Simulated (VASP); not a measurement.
Here is a VASP 6.6.1 calculation.

The input INCAR:

```
SYSTEM = Sc
PREC     = Accurate       ! precision mode
ENCUT    = 400            ! plane-wave cutoff, eV
EDIFF    = 1E-6           ! SCF threshold, eV
ISMEAR   = 1              ! smearing method
SIGMA    = 0.1            ! smearing width, eV
LREAL    = .False.        ! projectors in reciprocal space
LASPH    = .True.         ! aspherical terms in the spheres
NELM     = 120            ! most SCF steps
ALGO     = Normal         ! electronic algorithm
ISIF     = 2              ! what is computed and relaxed
LWAVE    = .False.        ! write WAVECAR
LCHARG   = .False.        ! write CHGCAR
LDIPOL   = .True.       
IDIPOL   = 3            
DIPOL    = 0.5 0.5 0.437
GGA      = RE             ! functional
IVDW     = 12             ! dispersion correction
NBANDS   = 24             ! bands
GGA_COMPAT= .False.      
NELMDL   = -8
```

KPOINTS

```
regular mesh
0
Gamma
  12 12 1
  0 0 0
```

Contents of POSCAR:

```
Sc
1.0
    3.2169218122      0.0000000000      0.0000000000
   -1.6084609061      2.7859360113      0.0000000000
    0.0000000000      0.0000000000     21.9577200715
Sc
3
Direct
    0.3333333333      0.6666666667      0.3187944822
    0.6666666667      0.3333333333      0.4349439725
    0.3333333333      0.6666666667      0.5565557466
```

Potentials or basis: VASP PAW PBE potentials, release 64 (Sc_sv).

Command:

```console
$ cat potpaw_PBE.64/Sc_sv/POTCAR > POTCAR
$ mpirun -np 1 vasp_std > vasp.out
```

Question: What does it give for the largest force?

Answer: 0.225 eV/Å.

Question: Estimate the band gap on the k mesh.

Answer: Zero (an odd number of electrons rules out a gap without spin polarisation).

Question: What does it give for the dispersion energy per atom?

Answer: -0.526 eV.

Forces on the atoms (eV/Å):
```
Sc   0.000  0.000 -0.014
Sc   0.000  0.000  0.225
Sc   0.000  0.000 -0.211
```

Caveat: the PAW data sets were made with another functional, which shifts forces and pressure a little.

The revPBE+D3(BJ) single point behind this (3 atoms in its input) took 2.5 min of wall time on one MPI rank of Intel Xeon 8481C. The host was shared with other jobs.
